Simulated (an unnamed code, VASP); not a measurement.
## KBr: VASP beside the unnamed code

```
CELL_PARAMETERS angstrom
4.04350 0.00000 0.00000
0.00000 4.04350 0.00000
0.00000 0.00000 4.04350
ATOMIC_POSITIONS crystal
K 0.00000 0.00000 0.00000
Br 0.50000 0.50000 0.54637
```

Change from the starting cell: all Br atoms moved +0.188 Å, as atom 2 along Cartesian [0 0 1].

Alike in both runs: task single point; functional PBEsol; k mesh 6 × 6 × 6; occupations gaussian, width 0.05 eV; no spin polarisation.

|  | VASP | unnamed code |
| --- | --- | --- |
| version | VASP 6.6.1 | unnamed code |
| potentials or method | VASP PAW PBE potentials, release 64 (K_sv, Br) | scalar-relativistic, plane waves, PAW |
| plane-wave cutoff (eV) | 520 | 420 |
| valence electrons in the cell | 16 | 16 |

|  | VASP | unnamed code | unnamed code less VASP |
| --- | --- | --- | --- |
| gap on the k mesh at the Fermi level (eV) | 3.72 | 3.72 | +0.002 |
| least direct gap on the mesh (eV) | 3.98 | 3.98 | +0.002 |
| pressure (GPa) | -1.1 | -1.1 | -0.04 |
| rms of the force components (eV/Å) | 0.047 | 0.045 | -0.0015 |

VASP's potentials were made for PBE, not for PBEsol. Atom by atom the forces differ by 0.001 eV/Å (rms over components).
